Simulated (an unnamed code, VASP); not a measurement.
# One calculation of LiC3, two programs

INCAR

```
PREC     = Accurate       # precision mode
ENCUT    = 600            # plane-wave cutoff, eV
EDIFF    = 1E-6           # SCF threshold, eV
ISMEAR   = 0              # smearing method
SIGMA    = 0.1            # smearing width, eV
LREAL    = False          # projectors in reciprocal space
LASPH    = True           # aspherical terms in the spheres
NELM     = 100            # most SCF steps
ALGO     = Normal         # electronic algorithm
ISIF     = 3              # what is computed and relaxed
LWAVE    = False          # write WAVECAR
LCHARG   = False          # write CHGCAR
GGA      = PE             # functional
IBRION   = 2              # ionic algorithm
NSW      = 90             # ionic steps
EDIFFG   = -0.04          # ionic threshold
```

Contents of KPOINTS:

```
regular mesh
0
Gamma
  6 6 8
```

Contents of POSCAR:

```
LiC3
1.0
    4.2539479900      0.0000000000      0.0000000000
   -2.1269739900      3.6840270200      0.0000000000
    0.0000000000      0.0000000000      2.4809523900
Li C
2 6
Direct
    0.3333333300      0.6666666700      0.5000000000
    0.6666666700      0.3333333300      0.5000000000
    0.3333333300      0.3333333300      0.0000000000
    0.0000000000      0.6666666700      0.0000000000
    0.6666666700      0.0000000000      0.0000000000
    0.0000000000      0.3333333300      0.0000000000
    0.6666666700      0.6666666700      0.0000000000
    0.3333333300      0.0000000000      0.0000000000
```

Input for the unnamed code:

```yaml
crystal:
  lattice:
    - [4.25394799, 0.0, 0.0]
    - [-2.12697399, 3.68402702, 0.0]
    - [0.0, 0.0, 2.48095239]
  atoms:
    - { symbol: Li, position: [0.33333333, 0.66666667, 0.5] }
    - { symbol: Li, position: [0.66666667, 0.33333333, 0.5] }
    - { symbol: C, position: [0.33333333, 0.33333333, 0.0] }
    - { symbol: C, position: [0.0, 0.66666667, 0.0] }
    - { symbol: C, position: [0.66666667, 0.0, 0.0] }
    - { symbol: C, position: [0.0, 0.33333333, 0.0] }
    - { symbol: C, position: [0.66666667, 0.66666667, 0.0] }
    - { symbol: C, position: [0.33333333, 0.0, 0.0] }
basis:
  ecutwfc: 420
kpoints:
  mp_grid: { grid: [6, 6, 8] }
hamiltonian:
  xc: pbe
scf:
  occupations: { method: gaussian, width: 0.1 }
  lower_state_search: "off"
output:
  forces: true
  stress: true
  eigenvalues: true
relax:
  adjacent_minimum: "off"
  f_tol: 0.04
  max_steps: 70
  cell: { stress_tol: 0.4 }
```

Alike in both runs: task relaxation of cell and atoms; functional PBE; k mesh 6 × 6 × 8; occupations gaussian, width 0.1 eV; no spin polarisation.

|  | VASP | unnamed code |
| --- | --- | --- |
| version | VASP 6.6.1 | unnamed code |
| potentials or method | VASP PAW PBE potentials, release 64 (Li_sv, C), cutoff 600 eV | scalar-relativistic, plane waves, PAW |
| valence electrons in the cell | 30 | 30 |

The unnamed code gave:

```
gap on the k mesh at the Fermi level, each at its own relaxed structure (eV) : none
relaxed volume (Å³/atom)                                                     : 7.49
relaxed cell length with the largest relative difference (Å)                 : 3.578
```

Which values does VASP return?

gap on the k mesh at the Fermi level, each at its own relaxed structure (eV): none; relaxed volume (Å³/atom): 7.12; relaxed cell length with the largest relative difference (Å): 3.405.

A gap of «none» marks a metal or a gap that the smearing closes. One of these differences is far larger than is usual between the two programs; its cause wasn't traced.

Noted on VASP's run: the cutoff is short for stress, so the pressure is rough; the volume moved by over 15 %.

Cost of the runs:

- unnamed code: 39 s of wall time on 1 thread of an Arm Neoverse V2, started by `dft run input.yaml --threads 1 --pin off --max-ram 2048MiB --backend cpu --events-out ev --progress --plain --runs-dir out`.

Each run was timed once on a host shared with other jobs, which can slow it. The unnamed code's time covers its whole relaxation, of 15 steps. The unnamed code was a development build.
